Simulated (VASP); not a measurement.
# CdH2O2 (P-3m1) in VASP: single point with PBEsol

Aim: the single point of CdH2O2 with PBEsol.

All numbers are computed with VASP 6.6.1; they aren't measurements. Logs are shortened: lines on timing, memory, paths and dates and some standing lists are left out, and cuts for length are marked.

## 1. The cell of the first run

Symmetry: P-3m1, No. 164, trigonal system. The conventional cell has a = 3.516 Å, b = 3.516 Å, c = 4.643 Å, α = 90.00°, β = 90.00°, γ = 120.00°. Cd (site symmetry -3m) has 6 O at 2.32 Å and 6 H at 2.91 Å within 3.1 Å. H (site symmetry 3m) has 1 O at 0.97 Å within 1.3 Å. Within 1.3 Å of O (site symmetry 3m) lie 1 H at 0.97 Å.

## 2. Single point, PBEsol

Contents of INCAR:

```
SYSTEM = CdH2O2
PREC = Accurate
ENCUT = 600
EDIFF = 1E-6
ISMEAR = 0
SIGMA = 0.01
LREAL = .False.
LASPH = .True.
NELM = 120
ALGO = Normal
ISIF = 2
LWAVE = .False.
LCHARG = .False.
GGA = PS
NBANDS = 21
GGA_COMPAT = .False.
```

Contents of KPOINTS:

```
regular mesh
0
Gamma
  4 4 3
  0 0 0
```

Contents of POSCAR:

```
CdH2O2
1.0
    3.5155259600      0.0000000000      0.0000000000
   -1.7577629800      3.0445347900      0.0000000000
    0.0000000000      0.0000000000      4.6429792900
Cd H O
1 2 2
Direct
    0.0000000000      0.0000000000      0.0000000000
    0.6666666667      0.3333333333      0.5509607200
    0.3333333333      0.6666666667      0.4490392800
    0.6666666667      0.3333333333      0.7593720000
    0.3333333333      0.6666666667      0.2406280000
```

Potentials or basis: VASP PAW PBE potentials, release 64 (Cd, H, O).

Started as:

```bash
> cat potpaw_PBE.64/Cd/POTCAR potpaw_PBE.64/H/POTCAR potpaw_PBE.64/O/POTCAR > POTCAR
> mpirun -np 1 vasp_std > vasp.out
```

OUTCAR:

```text
SYSTEM = CdH2O2
   PREC = Accurate
   ENCUT = 600
   EDIFF = 1E-6
   ISMEAR = 0
   LREAL = .False.
   LASPH = .True.
   NELM = 120
   ISIF = 2
   GGA = PS

 ion  position               nearest neighbor table
   1  0.000  0.000  0.000-   4 2.32   5 2.32   4 2.32   5 2.32   4 2.32   5 2.32
   2  0.667  0.333  0.551-   4 0.97
   3  0.333  0.667  0.449-   5 0.97
   4  0.667  0.333  0.759-   2 0.97   1 2.32   1 2.32   1 2.32
   5  0.333  0.667  0.241-   3 0.97   1 2.32   1 2.32   1 2.32

  LATTYP: Found a hexagonal cell.
 ALAT       =     3.5155259600
 C/A-ratio  =     1.3207068708

  Lattice vectors:

 A1 = (   3.5155259600,   0.0000000000,   0.0000000000)
 A2 = (  -1.7577629800,   3.0445347900,   0.0000000000)
 A3 = (   0.0000000000,   0.0000000000,   4.6429792900)

Analysis of symmetry for initial positions (statically):
=====================================================================
 Subroutine PRICEL returns:
 Original cell was already a primitive cell.

 Routine SETGRP: Setting up the symmetry group for a
 hexagonal supercell.

 Subroutine GETGRP returns: Found 12 space group operations
 (whereof 12 operations were pure point group operations)
 out of a pool of 24 trial point group operations.

The static configuration has the point symmetry D_3d.

Analysis of symmetry for dynamics (positions and initial velocities):
=====================================================================
 Subroutine PRICEL returns:
 Original cell was already a primitive cell.

 Routine SETGRP: Setting up the symmetry group for a
 hexagonal supercell.

 Subroutine GETGRP returns: Found 12 space group operations
 (whereof 12 operations were pure point group operations)
 out of a pool of 24 trial point group operations.

The dynamic configuration has the point symmetry D_3d.

 Subroutine INISYM returns: Found 12 space group operations
 (whereof 12 operations are pure point group operations),
 and found     1 'primitive' translations

----------------------------------------------------------------------------------------

                                     Primitive cell

  volume of cell :      49.6945

  direct lattice vectors                    reciprocal lattice vectors
     3.515525960  0.000000000  0.000000000     0.284452458  0.164228703  0.000000000
    -1.757762980  3.044534790  0.000000000     0.000000000  0.328457406  0.000000000
     0.000000000  0.000000000  4.642979290     0.000000000  0.000000000  0.215378949

  length of vectors
     3.515525960  3.515525961  4.642979290     0.328457406  0.328457406  0.215378949

  position of ions in fractional coordinates (direct lattice)
     0.000000000  0.000000000  0.000000000
     0.666666667  0.333333333  0.550960720
     0.333333333  0.666666667  0.449039280
     0.666666667  0.333333333  0.759372000
     0.333333333  0.666666667  0.240628000

  ion indices of the primitive-cell ions
   primitive index   ion index
                 1           1
                 2           2
                 3           3
                 4           4
                 5           5

----------------------------------------------------------------------------------------

 KPOINTS: regular mesh

Automatic generation of k-mesh.
 Grid dimensions read from file:
 generate k-points for:    4    4    3

 Generating k-lattice:

  Cartesian coordinates                     Fractional coordinates (reciprocal lattice)
     0.071113114  0.041057176  0.000000000     0.250000000  0.000000000  0.000000000
     0.000000000  0.082114352  0.000000000     0.000000000  0.250000000  0.000000000
     0.000000000  0.000000000  0.071792983     0.000000000  0.000000000  0.333333333

  Length of vectors
     0.082114352  0.082114352  0.071792983

  Shift w.r.t. Gamma in fractional coordinates (k-lattice)
     0.000000000  0.000000000  0.000000000

 Subroutine IBZKPT returns following result:
 ===========================================

 Found      9 irreducible k-points:

 Following reciprocal coordinates:
            Coordinates               Weight
  0.000000  0.000000  0.000000      1.000000
  0.250000  0.000000  0.000000      6.000000
  0.500000  0.000000  0.000000      3.000000
  0.250000  0.250000  0.000000      6.000000
  0.000000  0.000000  0.333333      2.000000
  0.250000  0.000000  0.333333      6.000000
  0.000000  0.250000  0.333333      6.000000
  0.500000  0.000000  0.333333      6.000000
  0.250000  0.250000  0.333333     12.000000
   k-points           NKPTS =      9   k-points in BZ     NKDIM =      9   number of bands    NBANDS=     21
   number of dos      NEDOS =    301   number of ions     NIONS =      5
   total plane-waves  NPLWV =  31360
   dimension x,y,z NGX =    28 NGY =   28 NGZ =   40
   dimension x,y,z NGXF=    56 NGYF=   56 NGZF=   80
   ions per type =               1   2   2
   NGX,Y,Z   is equivalent  to a cutoff of  13.24, 13.24, 14.32 a.u.
   NGXF,Y,Z  is equivalent  to a cutoff of  26.48, 26.48, 28.64 a.u.
 SYSTEM =  CdH2O2
   PREC   = accura    normal or accurate (medium, high low for compatibility)
   ISTART =      0    job   : 0-new  1-cont  2-samecut
   ICHARG =      2    charge: 1-file 2-atom 10-const
   ISPIN  =      1    spin polarized calculation?
   LNONCOLLINEAR =      F non collinear calculations
   LSORBIT =      F    spin-orbit coupling
   LASPH  =      T    aspherical Exc in radial PAW
   ENCUT  =  600.0 eV  44.10 Ry    6.64 a.u.   7.02  7.02  9.27*2*pi/ulx,y,z
   NELM   =    120;   NELMIN=  2; NELMDL= -5     # of ELM steps
   EDIFF  = 0.1E-05   stopping-criterion for ELM
   LREAL  =      F    real-space projection
   EDIFFG = 0.1E-04   stopping-criterion for IOM
   NSW    =      0    number of steps for IOM
   IBRION =     -1    ionic relax: 0-MD 1-quasi-New 2-CG
   NFREE  =      0    steps in history (QN), initial steepest desc. (CG)
   ISIF   =      2    stress and relaxation
   ISYM   =      2    0-nonsym 1-usesym 2-fastsym
   POTIM  = 0.5000    time-step for ionic-motion
   TEBEG  =    0.0;   TEEND  =   0.0 temperature during run
   PSTRESS=    0.0 pullay stress
   NELECT =      26.0000    total number of electrons
   NUPDOWN=      -1.0000    fix difference up-down
   EMIN   =  10.00;   EMAX   =-10.00  energy-range for DOS
   EFERMI =   0.00;   METHOD = LEGACY
   ISMEAR =     0;   SIGMA  =   0.01  broadening in eV -4-tet -1-fermi 0-gaus
   EFERMI_NEDOS =   21; number of points for ismear=-14 and -15
   IALGO  =     38    algorithm
   IMIX   =      4    mixing-type and parameters
     AMIX     =   0.40;   BMIX     =  1.00
     AMIX_MAG =   1.60;   BMIX_MAG =  1.00
  volume/ion in A,a.u.               =       9.94        67.07
  Fermi-wavevector in a.u.,A,eV,Ry     =   1.319157  2.492846 23.676535  1.740176
  Thomas-Fermi vector in A             =   2.449076
   LORBIT       =      0    0 simple, 1 ext, 2 COOP (PROOUT), +10 PAW based schemes
   GGA     = PS    functional components
   LHFCALC =     F    Hartree Fock is set to
   AEXX    =    0.0000 exact exchange contribution
   IVDW    =     0    specifies the selected vdW correction
   LEPSILON=     F    determine dielectric tensor
   LRPA    =     F    only Hartree local field effects (RPA)
 non-spin polarized calculation
 Gauss-broadening in eV      SIGMA  =   0.01
  energy-cutoff  :      600.00
  volume of cell :       49.69
 maximum number of plane-waves:      1673
   NGX = 13   NGY = 13   NGZ = 19

 number of electron      25.9999993 magnetization

 Free energy of the ion-electron system (eV)
  ---------------------------------------------------
  ext. energy  EPLUGINS =         0.00000000
  ---------------------------------------------------
  free energy    TOTEN  =       -23.46968639 eV

  energy without entropy =      -23.46968639  energy(sigma->0) =      -23.46968639

 E-fermi :   0.0204     XC(G=0): -10.2177

 val. band max:       -0.1135842245   @ k =   0.5000   0.0000   0.0000
 cond. band min:       1.4875110713   @ k =   0.0000   0.0000   0.0000
 fundamental gap:      1.6010952958
 Fermi energy:         0.0204370618

 k-point     1 :       0.0000    0.0000    0.0000
  band No.  band energies     occupation
      1     -18.6228      2.00000
      2     -17.5956      2.00000
      3      -7.7458      2.00000
      4      -6.5105      2.00000
      5      -6.5105      2.00000
      6      -5.7611      2.00000
[... 13 lines left out ...]
     20      14.6150      0.00000
     21      17.0296      0.00000

 k-point     2 :       0.2500    0.0000    0.0000
  band No.  band energies     occupation
      1     -18.4031      2.00000
      2     -17.6899      2.00000
      3      -7.2445      2.00000
      4      -6.5431      2.00000
      5      -6.3094      2.00000
      6      -5.9635      2.00000
[... 13 lines left out ...]
     20      13.8355      0.00000
     21      15.2747      0.00000

 k-point     3 :       0.5000    0.0000    0.0000
  band No.  band energies     occupation
      1     -18.0807      2.00000
      2     -17.8769      2.00000
      3      -6.9879      2.00000
      4      -6.2811      2.00000
      5      -6.2423      2.00000
      6      -5.8275      2.00000
[... 13 lines left out ...]
     20      13.3322      0.00000
     21      14.6863      0.00000

 k-point     4 :       0.2500    0.2500    0.0000
  band No.  band energies     occupation
      1     -18.1170      2.00000
      2     -17.8380      2.00000
      3      -6.7714      2.00000
      4      -6.7334      2.00000
      5      -6.1064      2.00000
      6      -6.0906      2.00000
[... 13 lines left out ...]
     20      12.6404      0.00000
     21      15.0847      0.00000

 k-point     5 :       0.0000    0.0000    0.3333
  band No.  band energies     occupation
      1     -18.4122      2.00000
      2     -17.8462      2.00000
      3      -7.3711      2.00000
      4      -6.4989      2.00000
      5      -6.4989      2.00000
      6      -5.7686      2.00000
[... 13 lines left out ...]
     20      15.7176      0.00000
     21      15.7182      0.00000

 k-point     6 :       0.2500    0.0000    0.3333
  band No.  band energies     occupation
      1     -18.2505      2.00000
      2     -17.8533      2.00000
      3      -6.9559      2.00000
      4      -6.8751      2.00000
      5      -6.3082      2.00000
      6      -5.9117      2.00000
[... 13 lines left out ...]
     20      13.0224      0.00000
     21      15.1298      0.00000

 k-point     7 :       0.0000    0.2500    0.3333
  band No.  band energies     occupation
      1     -18.2758      2.00000
      2     -17.8229      2.00000
      3      -7.2684      2.00000
      4      -6.6384      2.00000
      5      -6.3343      2.00000
      6      -5.9434      2.00000
[... 13 lines left out ...]
     20      14.4610      0.00000
     21      15.0817      0.00000

 k-point     8 :       0.5000    0.0000    0.3333
  band No.  band energies     occupation
      1     -18.0790      2.00000
      2     -17.8633      2.00000
      3      -7.2373      2.00000
      4      -6.2868      2.00000
      5      -6.2419      2.00000
      6      -5.8274      2.00000
[... 13 lines left out ...]
     20      13.6189      0.00000
     21      14.8034      0.00000

 k-point     9 :       0.2500    0.2500    0.3333
  band No.  band energies     occupation
      1     -18.0704      2.00000
      2     -17.8739      2.00000
      3      -6.9784      2.00000
      4      -6.6192      2.00000
      5      -6.2078      2.00000
      6      -6.0486      2.00000
[... 13 lines left out ...]
     20      14.0616      0.00000
     21      16.5136      0.00000

------------------------ aborting loop because EDIFF is reached ----------------------------------------

  FORCE on cell =-STRESS in cart. coord.  units (eV):
  Direction    XX          YY          ZZ          XY          YZ          ZX
  --------------------------------------------------------------------------------------
  -------------------------------------------------------------------------------------
  Total       -0.2920327     -0.2920327      0.7098583      0.0000000      0.0000000      0.0000000
  in kB       -9.4152991     -9.4152991     22.8862290      0.0000000      0.0000000      0.0000000
  external PRESSURE =       1.3518770 kB  Pullay stress =       0.0000000 kB

 VOLUME and BASIS-vectors are now :
 -----------------------------------------------------------------------------
  energy-cutoff  :      600.00
  volume of cell :       49.69
      direct lattice vectors                 reciprocal lattice vectors
     3.515525960  0.000000000  0.000000000     0.284452458  0.164228703  0.000000000
    -1.757762980  3.044534790  0.000000000     0.000000000  0.328457406  0.000000000
     0.000000000  0.000000000  4.642979290     0.000000000  0.000000000  0.215378949

 POSITION                                       TOTAL-FORCE (eV/Angst)
 -----------------------------------------------------------------------------------
      0.00000      0.00000      0.00000        -0.000000      0.000000      0.000000
      1.75776      1.01484      2.55810        -0.000000      0.000000     -0.610650
     -0.00000      2.02969      2.08488        -0.000000     -0.000000      0.610650
      1.75776      1.01484      3.52575         0.000000      0.000000      0.704577
     -0.00000      2.02969      1.11723         0.000000     -0.000000     -0.704577
 -----------------------------------------------------------------------------------
    total drift:                                0.000000     -0.000000      0.000000

  FREE ENERGIE OF THE ION-ELECTRON SYSTEM (eV)
  ---------------------------------------------------
  free  energy   TOTEN  =       -23.4696863852 eV

  energy  without entropy=      -23.4696863852  energy(sigma->0) =      -23.46968639
```

It took 12 s on 1 thread of Intel Xeon (Emerald Rapids), shared host; peak memory 0.18 GiB.

What came out:

```yaml
Free_energy: -23.4697 eV
Pressure: 0.1 GPa
Largest_force: 0.705 eV/Å
Band_gap_on_the_k_mesh: 1.60 eV (least direct gap 1.95 eV)
```

Forces in eV/Å, atoms in the order of the input:
```
Cd   0.000  0.000  0.000
H    0.000  0.000 -0.611
H    0.000  0.000  0.611
O    0.000  0.000  0.705
O    0.000  0.000 -0.705
```

Caveat: the k points lie up to 0.52 Å⁻¹ apart; the PAW data sets were made with another functional, which shifts forces and pressure a little.
